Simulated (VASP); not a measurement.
# Ti2Hg (P-6m2) in VASP: single point with PBE

Aim: the single point of Ti2Hg with PBE.

All numbers are computed with VASP 6.6.1; they aren't measurements. Logs are shortened: lines on timing, memory, paths and dates and some standing lists are left out, and cuts for length are marked.

### 1 The cell of the first run

It takes space group P-6m2 (No. 187, hexagonal). The conventional cell has a = 3.815 Å, b = 3.815 Å, c = 4.862 Å, α = 90.00°, β = 90.00°, γ = 120.00°. Ti (site symmetry -6m2) has 3 Hg at 2.20 Å and 2 Ti at 2.43 Å within 2.9 Å. Within 3.3 Å of Ti (site symmetry -6m2) lie 2 Ti at 2.43 Å and 6 Hg at 3.28 Å. Within 2.9 Å of Hg (site symmetry -6m2) lie 3 Ti at 2.20 Å.

The cell was generated, and may not be a known phase.

### 2 Single point, PBE

Input file INCAR:

```
SYSTEM = Ti2Hg
  ALGO = Normal
  EDIFF = 1E-6
  ENCUT = 520
  GGA = PE
  ISIF = 2
  ISMEAR = 0
  LASPH = .True.
  LCHARG = .False.
  LREAL = .False.
  LWAVE = .False.
  NBANDS = 25
  NELM = 100
  PREC = Accurate
  SIGMA = 0.1
```

Input file KPOINTS:

```
k-points
0
Gamma
  6 6 4
  0 0 0
```

Input file POSCAR:

```
Ti2Hg
1.0
    3.8150837400      0.0000000000      0.0000000000
   -1.9075418700      3.3039594300      0.0000000000
    0.0000000000      0.0000000000      4.8617385500
Ti Hg
2 1
Direct
    0.3333333300      0.6666666700      0.5000000000
    0.3333333300      0.6666666700      0.0000000000
    0.0000000000      0.0000000000      0.5000000000
```

Potentials or basis: VASP PAW PBE potentials, release 64 (Ti_sv, Hg).

Run with:

```console
cat potpaw_PBE.64/Ti_sv/POTCAR potpaw_PBE.64/Hg/POTCAR > POTCAR
mpirun -np 1 vasp_std > vasp.out
```

OUTCAR:

```text
SYSTEM = Ti2Hg
   EDIFF = 1E-6
   ENCUT = 520
   GGA = PE
   ISIF = 2
   ISMEAR = 0
   LASPH = .True.
   LREAL = .False.
   NELM = 100
   PREC = Accurate

 ion  position               nearest neighbor table
   1  0.333  0.667  0.500-   3 2.20   3 2.20   3 2.20   2 2.43   2 2.43
   2  0.333  0.667  0.000-   1 2.43   1 2.43   3 3.28   3 3.28   3 3.28   3 3.28   3 3.28   3 3.28

   3  0.000  0.000  0.500-   1 2.20   1 2.20   1 2.20   2 3.28   2 3.28   2 3.28   2 3.28   2 3.28
                             2 3.28

  LATTYP: Found a hexagonal cell.
 ALAT       =     3.8150837400
 C/A-ratio  =     1.2743464839

  Lattice vectors:

 A1 = (   3.8150837400,   0.0000000000,   0.0000000000)
 A2 = (  -1.9075418700,   3.3039594300,   0.0000000000)
 A3 = (   0.0000000000,   0.0000000000,   4.8617385500)

Analysis of symmetry for initial positions (statically):
=====================================================================
 Subroutine PRICEL returns:
 Original cell was already a primitive cell.

 Routine SETGRP: Setting up the symmetry group for a
 hexagonal supercell.

 Subroutine GETGRP returns: Found 12 space group operations
 (whereof 12 operations were pure point group operations)
 out of a pool of 24 trial point group operations.

The static configuration has the point symmetry D_3h.

Analysis of symmetry for dynamics (positions and initial velocities):
=====================================================================
 Subroutine PRICEL returns:
 Original cell was already a primitive cell.

 Routine SETGRP: Setting up the symmetry group for a
 hexagonal supercell.

 Subroutine GETGRP returns: Found 12 space group operations
 (whereof 12 operations were pure point group operations)
 out of a pool of 24 trial point group operations.

The dynamic configuration has the point symmetry D_3h.

 Subroutine INISYM returns: Found 12 space group operations
 (whereof 12 operations are pure point group operations),
 and found     1 'primitive' translations

----------------------------------------------------------------------------------------

                                     Primitive cell

  volume of cell :      61.2816

  direct lattice vectors                    reciprocal lattice vectors
     3.815083740  0.000000000  0.000000000     0.262117444  0.151333577  0.000000000
    -1.907541870  3.303959430  0.000000000     0.000000000  0.302667155  0.000000000
     0.000000000  0.000000000  4.861738550     0.000000000  0.000000000  0.205687737

  length of vectors
     3.815083740  3.815083734  4.861738550     0.302667154  0.302667155  0.205687737

  position of ions in fractional coordinates (direct lattice)
     0.333333330  0.666666670  0.500000000
     0.333333330  0.666666670  0.000000000
     0.000000000  0.000000000  0.500000000

  ion indices of the primitive-cell ions
   primitive index   ion index
                 1           1
                 2           2
                 3           3

----------------------------------------------------------------------------------------

 KPOINTS: k-points

Automatic generation of k-mesh.
 Grid dimensions read from file:
 generate k-points for:    6    6    4

 Generating k-lattice:

  Cartesian coordinates                     Fractional coordinates (reciprocal lattice)
     0.043686241  0.025222263  0.000000000     0.166666667  0.000000000  0.000000000
     0.000000000  0.050444526  0.000000000     0.000000000  0.166666667  0.000000000
     0.000000000  0.000000000  0.051421934     0.000000000  0.000000000  0.250000000

  Length of vectors
     0.050444526  0.050444526  0.051421934

  Shift w.r.t. Gamma in fractional coordinates (k-lattice)
     0.000000000  0.000000000  0.000000000

 Subroutine IBZKPT returns following result:
 ===========================================

 Found     21 irreducible k-points:

 Following reciprocal coordinates:
            Coordinates               Weight
  0.000000  0.000000  0.000000      1.000000
  0.166667  0.000000  0.000000      6.000000
  0.333333  0.000000  0.000000      6.000000
  0.500000  0.000000  0.000000      3.000000
  0.166667  0.166667  0.000000      6.000000
  0.333333  0.166667  0.000000     12.000000
[... 13 lines left out ...]
  0.333333  0.166667  0.500000     12.000000
  0.333333  0.333333  0.500000      2.000000
   k-points           NKPTS =     21   k-points in BZ     NKDIM =     21   number of bands    NBANDS=     25
   number of dos      NEDOS =    301   number of ions     NIONS =      3
   total plane-waves  NPLWV =  28224
   dimension x,y,z NGX =    28 NGY =   28 NGZ =   36
   dimension x,y,z NGXF=    56 NGYF=   56 NGZF=   72
   ions per type =               2   1
   NGX,Y,Z   is equivalent  to a cutoff of  12.20, 12.20, 12.31 a.u.
   NGXF,Y,Z  is equivalent  to a cutoff of  24.40, 24.40, 24.62 a.u.
 SYSTEM =  Ti2Hg
   PREC   = accura    normal or accurate (medium, high low for compatibility)
   ISTART =      0    job   : 0-new  1-cont  2-samecut
   ICHARG =      2    charge: 1-file 2-atom 10-const
   ISPIN  =      1    spin polarized calculation?
   LNONCOLLINEAR =      F non collinear calculations
   LSORBIT =      F    spin-orbit coupling
   LASPH  =      T    aspherical Exc in radial PAW
   ENCUT  =  520.0 eV  38.22 Ry    6.18 a.u.   7.09  7.09  9.04*2*pi/ulx,y,z
   NELM   =    100;   NELMIN=  2; NELMDL= -5     # of ELM steps
   EDIFF  = 0.1E-05   stopping-criterion for ELM
   LREAL  =      F    real-space projection
   EDIFFG = 0.1E-04   stopping-criterion for IOM
   NSW    =      0    number of steps for IOM
   IBRION =     -1    ionic relax: 0-MD 1-quasi-New 2-CG
   NFREE  =      0    steps in history (QN), initial steepest desc. (CG)
   ISIF   =      2    stress and relaxation
   ISYM   =      2    0-nonsym 1-usesym 2-fastsym
   POTIM  = 0.5000    time-step for ionic-motion
   TEBEG  =    0.0;   TEEND  =   0.0 temperature during run
   PSTRESS=    0.0 pullay stress
   NELECT =      36.0000    total number of electrons
   NUPDOWN=      -1.0000    fix difference up-down
   EMIN   =  10.00;   EMAX   =-10.00  energy-range for DOS
   EFERMI =   0.00;   METHOD = LEGACY
   ISMEAR =     0;   SIGMA  =   0.10  broadening in eV -4-tet -1-fermi 0-gaus
   EFERMI_NEDOS =   21; number of points for ismear=-14 and -15
   IALGO  =     38    algorithm
   IMIX   =      4    mixing-type and parameters
     AMIX     =   0.40;   BMIX     =  1.00
     AMIX_MAG =   1.60;   BMIX_MAG =  1.00
  volume/ion in A,a.u.               =      20.43       137.85
  Fermi-wavevector in a.u.,A,eV,Ry     =   1.371089  2.590982 25.577376  1.879884
  Thomas-Fermi vector in A             =   2.496817
   LORBIT       =      0    0 simple, 1 ext, 2 COOP (PROOUT), +10 PAW based schemes
   GGA     = PE    functional components
   LHFCALC =     F    Hartree Fock is set to
   AEXX    =    0.0000 exact exchange contribution
   IVDW    =     0    specifies the selected vdW correction
   LEPSILON=     F    determine dielectric tensor
   LRPA    =     F    only Hartree local field effects (RPA)
 non-spin polarized calculation
 Gauss-broadening in eV      SIGMA  =   0.10
  energy-cutoff  :      520.00
  volume of cell :       61.28
 maximum number of plane-waves:      1668
   NGX = 15   NGY = 15   NGZ = 19

 number of electron      36.0000007 magnetization

 Free energy of the ion-electron system (eV)
  ---------------------------------------------------
  ext. energy  EPLUGINS =         0.00000000
  ---------------------------------------------------
  free energy    TOTEN  =        -9.10227326 eV

  energy without entropy =       -9.07569032  energy(sigma->0) =       -9.08898179

 E-fermi :   6.1003     XC(G=0): -10.7272

 val. band max:        6.0914551598   @ k =   0.1667   0.1667   0.5000
 cond. band min:       6.1180927538   @ k =   0.1667   0.0000   0.2500
 fundamental gap:      0.0266375939
 Fermi energy:         6.1003150020

 k-point     1 :       0.0000    0.0000    0.0000
  band No.  band energies     occupation
      1     -51.0497      2.00000
      2     -50.4001      2.00000
      3     -27.7191      2.00000
      4     -27.4249      2.00000
      5     -27.4249      2.00000
      6     -27.0035      2.00000
[... 17 lines left out ...]
     24       9.4181      0.00000
     25       9.4181      0.00000

 k-point     2 :       0.1667    0.0000    0.0000
  band No.  band energies     occupation
      1     -51.0490      2.00000
      2     -50.3962      2.00000
      3     -27.7187      2.00000
      4     -27.4328      2.00000
      5     -27.4259      2.00000
      6     -27.0124      2.00000
[... 17 lines left out ...]
     24       9.3878      0.00000
     25       9.4358      0.00000

 k-point     3 :       0.3333    0.0000    0.0000
  band No.  band energies     occupation
      1     -51.0476      2.00000
      2     -50.3884      2.00000
      3     -27.7180      2.00000
      4     -27.4485      2.00000
      5     -27.4282      2.00000
      6     -27.0295      2.00000
[... 17 lines left out ...]
     24       9.4764      0.00000
     25       9.6370      0.00000

 k-point     4 :       0.5000    0.0000    0.0000
  band No.  band energies     occupation
      1     -51.0469      2.00000
      2     -50.3845      2.00000
      3     -27.7176      2.00000
      4     -27.4563      2.00000
      5     -27.4293      2.00000
      6     -27.0379      2.00000
[... 17 lines left out ...]
     24       9.3753      0.00000
     25       9.6103      0.00000
[... 393 lines left out ...]
 k-point    19 :       0.1667    0.1667    0.5000
  band No.  band energies     occupation
      1     -51.0196      2.00000
      2     -50.4230      2.00000
      3     -27.4149      2.00000
      4     -27.4045      2.00000
      5     -27.1475      2.00000
      6     -27.0556      2.00000
[... 17 lines left out ...]
     24       7.4934      0.00000
     25       7.5656      0.00000

 k-point    20 :       0.3333    0.1667    0.5000
  band No.  band energies     occupation
      1     -51.0189      2.00000
      2     -50.4169      2.00000
      3     -27.4233      2.00000
      4     -27.4094      2.00000
      5     -27.1459      2.00000
      6     -27.0695      2.00000
[... 17 lines left out ...]
     24       8.2930      0.00000
     25       8.3747      0.00000

 k-point    21 :       0.3333    0.3333    0.5000
  band No.  band energies     occupation
      1     -51.0186      2.00000
      2     -50.4148      2.00000
      3     -27.4187      2.00000
      4     -27.4184      2.00000
      5     -27.1454      2.00000
      6     -27.0741      2.00000
[... 17 lines left out ...]
     24       8.4861      0.00000
     25       8.9667      0.00000

------------------------ aborting loop because EDIFF is reached ----------------------------------------

  FORCE on cell =-STRESS in cart. coord.  units (eV):
  Direction    XX          YY          ZZ          XY          YZ          ZX
  --------------------------------------------------------------------------------------
  -------------------------------------------------------------------------------------
  Total       21.1420763     21.1420762     -1.9991554      0.0000000      0.0000000      0.0000000
  in kB      552.7488372    552.7488350    -52.2669015      0.0000000      0.0000000      0.0000000
  external PRESSURE =     351.0769236 kB  Pullay stress =       0.0000000 kB

 VOLUME and BASIS-vectors are now :
 -----------------------------------------------------------------------------
  energy-cutoff  :      520.00
  volume of cell :       61.28
      direct lattice vectors                 reciprocal lattice vectors
     3.815083740  0.000000000  0.000000000     0.262117444  0.151333577  0.000000000
    -1.907541870  3.303959430  0.000000000     0.000000000  0.302667155  0.000000000
     0.000000000  0.000000000  4.861738550     0.000000000  0.000000000  0.205687737

 POSITION                                       TOTAL-FORCE (eV/Angst)
 -----------------------------------------------------------------------------------
     -0.00000      2.20264      2.43087        -0.000000      0.000000      0.000000
     -0.00000      2.20264      0.00000        -0.000000     -0.000000      0.000000
      0.00000      0.00000      2.43087         0.000000     -0.000000      0.000000
 -----------------------------------------------------------------------------------
    total drift:                                0.000075     -0.000043     -0.000000

  FREE ENERGIE OF THE ION-ELECTRON SYSTEM (eV)
  ---------------------------------------------------
  free  energy   TOTEN  =        -9.1022732570 eV

  energy  without entropy=       -9.0756903234  energy(sigma->0) =       -9.08898179
```

Run time: 18 s. Hardware: 1 thread of Intel Xeon Platinum 8488C (Sapphire Rapids), shared host; peak memory 0.18 GiB.

Results:

```yaml
Free_energy: -9.1023 eV
Pressure: 35.1 GPa
Band_gap_on_the_k_mesh: zero (bands 18 and 19 overlap by 0.93 eV)
```

Stress tensor (GPa, compression positive):
```
55.27  0.00  0.00
 0.00 55.27  0.00
 0.00  0.00 -5.23
```

Caveat: the stress differs along the axes, from -5 to 55 GPa; spin-orbit coupling is left out, which moves the levels of the heavy elements.

The gap in the log of VASP goes by the Fermi energy; the results here count the filled bands.